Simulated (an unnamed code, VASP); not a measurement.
# TaF3 in VASP and in the unnamed code

INCAR

```
PREC = Accurate
ENCUT = 600
EDIFF = 1E-6
ISMEAR = -1
SIGMA = 0.1
LREAL = F
LASPH = T
NELM = 120
ALGO = Normal
ISIF = 2
LWAVE = F
LCHARG = T
GGA = PE
LELF = T
LVHAR = T
NBANDS = 24
GGA_COMPAT = F
```

KPOINTS

```
Automatic mesh
0
Gamma
  3 3 3
```

The input POSCAR:

```
TaF3
1.0
    3.9012000000      0.0000000000      0.0000000000
    0.0000000000      3.9012000000      0.0000000000
    0.0000000000      0.0000000000      3.9012000000
Ta F
1 3
Direct
   -0.0030642298     -0.0003753160      0.0018171889
    0.5127102990      0.0028642898      0.0036223864
   -0.0156749086      0.4917400438     -0.0220551742
    0.0321474984      0.0089709638      0.5011253354
```

Input for the unnamed code:

```yaml
crystal:
  lattice:
    - [3.9012, 0.0, 0.0]
    - [0.0, 3.9012, 0.0]
    - [0.0, 0.0, 3.9012]
  atoms:
    - { symbol: Ta, position: [-0.0030642297685300026, -0.00037531602386076297, 0.0018171889387092704] }
    - { symbol: F, position: [0.5127102989874687, 0.0028642897871585552, 0.003622386400020663] }
    - { symbol: F, position: [-0.015674908592831983, 0.49174004384518283, -0.022055174228334744] }
    - { symbol: F, position: [0.03214749839889539, 0.008970963763109, 0.5011253354147968] }
kpoints:
  mp_grid:
    grid: [3, 3, 3]
hamiltonian:
  xc: pbe
scf:
  occupations:
    method: fermi_dirac
output:
  forces: true
```

Alike in both runs: task single point; functional PBE; k mesh 3 × 3 × 3; no spin polarisation.

|  | VASP | unnamed code |
| --- | --- | --- |
| version | VASP 6.6.1 | unnamed code |
| potentials or method | VASP PAW PBE potentials, release 64 (Ta_pv, F) | plane waves, PAW |
| plane-wave cutoff (eV) | 600 | 420 |
| occupations | fermi-dirac, width 0.1 eV | fermi-dirac |
| valence electrons in the cell | 32 | 34 |

|  | VASP | unnamed code | unnamed code less VASP |
| --- | --- | --- | --- |
| rms of the force components (eV/Å) | 1.047 | 1.002 | -0.0452 |

Atom by atom the forces differ by 0.046 eV/Å (rms over components). VASP's potentials hold 32 valence electrons a cell and the unnamed code's 34, so a difference there can come from the potentials and not from the codes.

The k mesh is coarse, so the values compare programs but aren't converged. Neither program's run includes spin-orbit coupling.
